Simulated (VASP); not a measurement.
# W3O: single point with LDA

W3O, a slab with vacuum:

```
W O
1.0
     2.80931    0.00000    0.00000
     0.00000    2.80931    0.00000
     0.00000    0.00000   20.85726
W O
3 1
Direct
  0.50000 0.50000 0.19178
  0.00000 0.00000 0.28424
  0.50000 0.50000 0.37672
  0.00000 0.00000 0.40884
```

- Program: VASP 6.6.1
- Task: single point
- Functional: LDA
- Potentials or basis: VASP PAW LDA potentials, release 64 (W_sv, O)
- Cutoff: 520 eV
- k mesh: 9 × 9 × 1
- Occupations: gaussian, width 0.1 eV
- Spin: collinear spin, ferromagnetic start
- Starting moments: [0.0, 0.0, 0.0, 2.0] μB
- Dipole correction: yes
- Further INCAR settings: ALGO = Normal; EDIFF = 1e-06; NBANDS = 36; NELMDL = -8

The largest force is 1.221 eV/Å and the band gap on the k mesh is zero (filled and empty bands overlap). The net moment is 0.00 μB per cell. The valence electrons inside the program's atomic spheres are W 12.01, 12.24, 12.21; O 5.01.

Forces in eV/Å, atoms in the order of the input:
```
W    0.000  0.000 -0.304
W    0.000  0.000 -1.101
W    0.000  0.000  0.184
O    0.000  0.000  1.221
```

Levels at points of the mesh, in eV from the Fermi level:
Spin up:
| k point | band 22 | band 23 | band 24 | band 25 | band 26 | band 27 |
| --- | --- | --- | --- | --- | --- | --- |
| (0.00, 0.00, 0.00) | -1.44 | -0.39 | -0.39 | 0.03 | 1.32 | 1.49 |
Spin down:
```
           k point  band 21  band 22  band 23  band 24  band 25  band 26  band 27  band 28
(0.00, 0.00, 0.00)    -1.60    -1.44    -0.39    -0.39     0.03     1.32     1.49     1.83
```

Run time: 12 min on 1 thread of Oxide Virtual Turin-like Processor, with other jobs on the host, peak memory 0.3 GiB.

Caveat: spin-orbit coupling is left out, which moves the levels of the heavy elements.
